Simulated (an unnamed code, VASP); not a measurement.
One calculation of W, two programs

File INCAR:

```
  PREC = Accurate
  ENCUT = 520
  EDIFF = 1E-7
  ISMEAR = 0
  SIGMA = 0.15
  LREAL = F
  LASPH = T
  NELM = 100
  ALGO = Fast
  ISIF = 2
  LWAVE = F
  LCHARG = T
  GGA = CA
  LELF = T
  LVHAR = T
  NBANDS = 13
```

Contents of KPOINTS:

```
Automatic mesh
0
Gamma
  22 22 22
```

File POSCAR:

```
W
1.0
   -0.9617263276      1.6769959907      1.6769959907
    1.6769959907     -0.9617263276      1.6769959907
    1.6769959907      1.6769959907     -0.9617263276
W
1
Direct
    0.0000000000      0.0000000000      0.0000000000
```

Input for the unnamed code:

```yaml
crystal:
  lattice:
    - [-0.9617263276, 1.6769959907, 1.6769959907]
    - [1.6769959907, -0.9617263276, 1.6769959907]
    - [1.6769959907, 1.6769959907, -0.9617263276]
  atoms:
    - { symbol: W, position: [0.0, 0.0, 0.0] }
basis:
  ecutwfc: 420
kpoints:
  mp_grid: { grid: [22, 22, 22] }
hamiltonian:
  xc: lda
  pseudopotentials: { kind: paw, paw: { folder: soft_1 } }
scf:
  occupations: { method: gaussian, width: 0.15 }
output:
  forces: true
  stress: true
  eigenvalues: true
  write_density: true
  write_potential: true
  elf: true
  volumetric_format: npy
```

Alike in both runs: task single point; functional LDA; k mesh 22 × 22 × 22; occupations gaussian, width 0.15 eV; no spin polarisation.

|  | VASP | unnamed code |
| --- | --- | --- |
| version | VASP 6.6.1 | unnamed code |
| potentials or method | VASP PAW LDA potentials, release 64 (W_sv) | scalar-relativistic, plane waves, PAW |
| plane-wave cutoff (eV) | 520 | 420 |
| valence electrons in the cell | 14 | 14 |

```tsv
	VASP	unnamed code	unnamed code less VASP
gap on the k mesh at the Fermi level (eV)	none	none	-
pressure (GPa)	12.3	10.4	-1.88
traceless stress, the component that is largest in VASP (GPa)	-7.23	-7.13	+0.098
```

The unnamed code warns that its potentials were made for another functional, while VASP's fit it. LDA's correlation is that of Perdew and Zunger in VASP and of Perdew and Wang (1992) in the unnamed code. A gap of «none» marks a metal or a gap that the smearing closes.

Neither program's run includes spin-orbit coupling.

Cost of the runs:

|  | unnamed code | VASP |
| --- | --- | --- |
| wall time | 19 s | not given |
| run on | 1 thread | 1 core |
| processor | Arm Neoverse V1 | Intel Xeon 6975P-C |
| launch command | `dft run input.yaml --threads 1 --pin off --max-ram 2048MiB --backend cpu --events-out ev --progress --plain --runs-dir out` | `mpirun -np 1 vasp_std > vasp.out` |

Each time is that of a single run on a host shared with other jobs, which can slow it. A run may also have computed things that aren't shown. The unnamed code was a development build.
